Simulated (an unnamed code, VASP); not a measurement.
## Bi4Se3: VASP beside the unnamed code

```
CELL_PARAMETERS angstrom
2.13124 1.23047 13.17752
-2.13124 1.23047 13.17752
0.00000 -2.46094 13.17752
ATOMIC_POSITIONS crystal
Bi 0.14457 0.14457 0.14457
Bi 0.85543 0.85543 0.85543
Bi 0.28714 0.28714 0.28714
Bi 0.71286 0.71286 0.71286
Se 0.41786 0.41786 0.41786
Se 0.58214 0.58214 0.58214
Se 0.00000 0.00000 0.00000
```

Alike in both runs: functional PBEsol; k mesh 7 × 7 × 7; occupations fermi-dirac, width 0.1 eV; no spin polarisation.

The unnamed code relaxed the structure, and its values are those at the end. VASP's run is a single point on that final structure, the one shown.

|  | VASP | unnamed code |
| --- | --- | --- |
| version | VASP 6.6.1 | unnamed code |
| potentials or method | VASP PAW PBE potentials, release 64 (Bi_d, Se), cutoff 520 eV | PAW plane waves |
| valence electrons in the cell | 78 | 108 |

```csv
,VASP,unnamed code,unnamed code less VASP
gap on the k mesh at the Fermi level (eV),none,none,-
pressure (GPa),0.0,0.0,0.00
rms of the force components (eV/Å),0.005,0.000,-0.0045
```

VASP's potentials were made for PBE, not for PBEsol, and the unnamed code warns of the same on its side. A gap of «none» marks a metal or a gap that the smearing closes. VASP's potentials hold 78 valence electrons a cell and the unnamed code's 108, so a difference there can come from the potentials and not from the codes.

Spin-orbit coupling is off throughout.

How long it took:

- unnamed code: 87 s of wall time on 2 threads of an Intel Xeon Platinum 8488C (Sapphire Rapids), started by `dft run input.yaml --threads 2 --pin off --max-ram 5632MiB --backend cpu --events-out ev --progress --plain --runs-dir out`.

Each time is that of a single run on a host shared with other jobs, which can slow it. The unnamed code's time covers its whole relaxation, of 7 steps. The unnamed code was a development build. These times show the scale of the cost.
